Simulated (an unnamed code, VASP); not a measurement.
**Sc in VASP and in the unnamed code**

The input INCAR:

```
PREC = Accurate
ENCUT = 520
EDIFF = 1E-6
ISMEAR = 0
SIGMA = 0.15
LREAL = F
LASPH = T
NELM = 60
ALGO = Fast
ISIF = 2
LWAVE = F
LCHARG = F
GGA = PS
NBANDS = 18
```

KPOINTS

```
Automatic mesh
0
Gamma
  18 18 10
```

Contents of POSCAR:

```
Sc
1.0
    3.0317202436      0.0000000000      0.0000000000
   -1.5158601218      2.6255467481      0.0000000000
    0.0000000000      0.0000000000      6.2749172239
Sc
2
Direct
    0.3333333333      0.6666666667      0.2500000000
    0.6666666667      0.3333333333      0.7500000000
```

Input for the unnamed code:

```yaml
crystal:
  lattice:
    - [3.0317202436, 0.0, 0.0]
    - [-1.5158601218, 2.6255467481, 0.0]
    - [0.0, 0.0, 6.2749172239]
  atoms:
    - { symbol: Sc, position: [0.3333333333, 0.6666666667, 0.25] }
    - { symbol: Sc, position: [0.6666666667, 0.3333333333, 0.75] }
basis:
  ecutwfc: 420
kpoints:
  mp_grid: { grid: [18, 18, 10] }
hamiltonian:
  xc: pbesol
scf:
  occupations: { method: gaussian, width: 0.15 }
output:
  forces: true
  stress: true
  eigenvalues: true
```

Alike in both runs: task single point; functional PBEsol; k mesh 18 × 18 × 10; occupations gaussian, width 0.15 eV; no spin polarisation.

```csv
,VASP,unnamed code
version,VASP 6.6.1,unnamed code
potentials or method,"VASP PAW PBE potentials, release 64 (Sc_sv)","scalar-relativistic, plane waves, PAW"
plane-wave cutoff (eV),520,420
valence electrons in the cell,22,22
```

|  | VASP | unnamed code | unnamed code less VASP |
| --- | --- | --- | --- |
| gap on the k mesh at the Fermi level (eV) | none | none | - |
| pressure (GPa) | -1.1 | -1.1 | 0.00 |
| traceless stress, the component that is largest in VASP (GPa) | -12.50 | -12.51 | -0.010 |

VASP's potentials were made for PBE, not for PBEsol. A gap of «none» marks a metal or a gap that the smearing closes. The functional is the same, so the differences come from potentials, cutoffs and numerics.
